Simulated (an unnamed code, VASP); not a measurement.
**AlNi2: VASP beside the unnamed code**

```
Al Ni
1.0
     3.88340    0.00360    0.04189
    -1.93859    3.38846   -0.04717
     0.05170   -0.03737    4.80056
Al Ni
2 4
Direct
  0.29415 0.66329 0.20072
  0.64491 0.33812 0.79981
  0.34460 0.66672 0.66133
  0.68065 0.35083 0.31908
  0.00364 0.01153 0.50678
  0.98870 0.98625 0.01781
```

Change from the starting cell: kmesh displaced: [6, 6, 4] Gamma-centred.

Alike in both runs: task single point; functional r2SCAN; k mesh 6 × 6 × 4; occupations gaussian, width 0.1 eV; no spin polarisation.

```csv
,VASP,unnamed code
version,VASP 6.6.1,unnamed code
potentials or method,"VASP PAW PBE potentials, release 64 (Al, Ni)","scalar-relativistic, plane waves, PAW"
plane-wave cutoff (eV),520,500
valence electrons in the cell,46,78
```

```tsv
	VASP	unnamed code	unnamed code less VASP
gap on the k mesh at the Fermi level (eV)	none	none	-
pressure (GPa)	17.4	17.4	+0.04
traceless stress, the component that is largest in VASP (GPa)	2.24	2.26	+0.023
rms of the force components (eV/Å)	1.001	0.995	-0.0060
```

VASP's potentials were made for PBE, not for r2SCAN. Atom by atom the forces differ by 0.007 eV/Å (rms over components). A gap of «none» marks a metal or a gap that the smearing closes. VASP's potentials hold 46 valence electrons a cell and the unnamed code's 78, so a difference there can come from the potentials and not from the codes.

Time and hardware:

|  | VASP | unnamed code |
| --- | --- | --- |
| wall time | not given | 55 s |
| run on | 1 core | 1 thread |
| processor | Intel Xeon 6975P-C (Granite Rapids) | Intel Xeon Platinum 8259CL (Skylake/Cascade Lake) |
| launch command | `mpirun -np 1 vasp_std > vasp.out` | `dft run input.yaml --threads 1 --pin off --max-ram 2560MiB --backend cpu --events-out ev --progress --plain --runs-dir out` |

Each run was timed once on a shared host, so it is rough. A time includes anything else that the run computed. The unnamed code was a development build. These times show the scale of the cost.
